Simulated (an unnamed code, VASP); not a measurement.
**Two plane-wave programs on Bi2Se3**

INCAR

```
SYSTEM = Bi2Se3
  PREC = Accurate
  ENCUT = 500
  EDIFF = 1E-6
  ISMEAR = -1
  SIGMA = 0.05
  LREAL = .False.
  LASPH = .True.
  NELM = 120
  ALGO = Normal
  ISIF = 2
  LWAVE = .False.
  LCHARG = .False.
  GGA = LIBXC
  LIBXC1 = GGA_X_B88
  LIBXC2 = GGA_C_PBE
  NBANDS = 32
  GGA_COMPAT = .False.
```

The input KPOINTS:

```
Automatic mesh
0
Gamma
  8 8 8
  0 0 0
```

The input POSCAR:

```
Bi2Se3
1.0
    2.0987597050      1.2117194806      9.6709442292
   -2.0987597050      1.2117194806      9.6709442292
    0.0000000000     -2.4234389614      9.6709442292
Bi Se
2 3
Direct
    0.5992000000      0.5992000000      0.5992000000
    0.4008000000      0.4008000000      0.4008000000
    0.7883000000      0.7883000000      0.7883000000
    0.2117000000      0.2117000000      0.2117000000
    0.0000000000      0.0000000000      0.0000000000
```

input.yaml

```yaml
crystal:
  lattice:
    - [2.098759705, 1.2117194806, 9.6709442292]
    - [-2.098759705, 1.2117194806, 9.6709442292]
    - [0.0, -2.4234389614, 9.6709442292]
  atoms:
    - { symbol: Bi, position: [0.5992, 0.5992, 0.5992] }
    - { symbol: Bi, position: [0.4008, 0.4008, 0.4008] }
    - { symbol: Se, position: [0.7883, 0.7883, 0.7883] }
    - { symbol: Se, position: [0.2117, 0.2117, 0.2117] }
    - { symbol: Se, position: [0.0, 0.0, 0.0] }
hamiltonian:
  xc: { exchange: b88, correlation: pbe }
  pseudopotentials: { kind: paw }
kpoints:
  mp_grid: { grid: [8, 8, 8] }
scf:
  occupations: { method: fermi_dirac, width: 0.05 }
output:
  forces: true
  stress: true
  eigenvalues: true
  write_density: true
  write_potential: true
  elf: true
  volumetric_format: npy
```

Alike in both runs: task single point; functional b88 exchange, pbe correlation; k mesh 8 × 8 × 8; occupations fermi-dirac, width 0.05 eV; no spin polarisation.

|  | VASP | unnamed code |
| --- | --- | --- |
| version | VASP 6.6.1 | unnamed code |
| potentials or method | VASP PAW PBE potentials, release 64 (Bi_d, Se) | unnamed-code PAW |
| plane-wave cutoff (eV) | 500 | 420 |
| valence electrons in the cell | 48 | 78 |

|  | VASP | unnamed code | unnamed code less VASP |
| --- | --- | --- | --- |
| gap on the k mesh at the Fermi level (eV) | 0.24 | 0.24 | +0.002 |
| least direct gap on the mesh (eV) | 0.24 | 0.24 | +0.002 |
| pressure (GPa) | 0.0 | -0.1 | -0.01 |
| rms of the force components (eV/Å) | 0.054 | 0.057 | +0.0025 |

VASP's potentials were made for PBE, not for b88 exchange, pbe correlation. Atom by atom the forces differ by 0.005 eV/Å (rms over components). With one functional, cell and mesh, what is left measures potentials, basis and numerics. VASP's potentials hold 48 valence electrons a cell and the unnamed code's 78, so a difference there can come from the potentials and not from the codes.

Spin-orbit coupling is off throughout.

Run times:

|  | VASP | unnamed code |
| --- | --- | --- |
| wall time | not given | 8.6 s |
| run on | 1 core | 2 threads |
| processor | Intel Xeon Platinum 8375C (Ice Lake) | Intel Xeon 6975P-C (Granite Rapids) |
| launch command | `mpirun -np 1 vasp_std > vasp.out` | `dft run input.yaml --threads 2 --pin off --max-ram 5120MiB --backend cpu --events-out ev --progress --plain --runs-dir out` |

Each run was timed once on a shared host, so it is rough. A time includes anything else that the run computed. The unnamed code was a development build. These times show the scale of the cost.
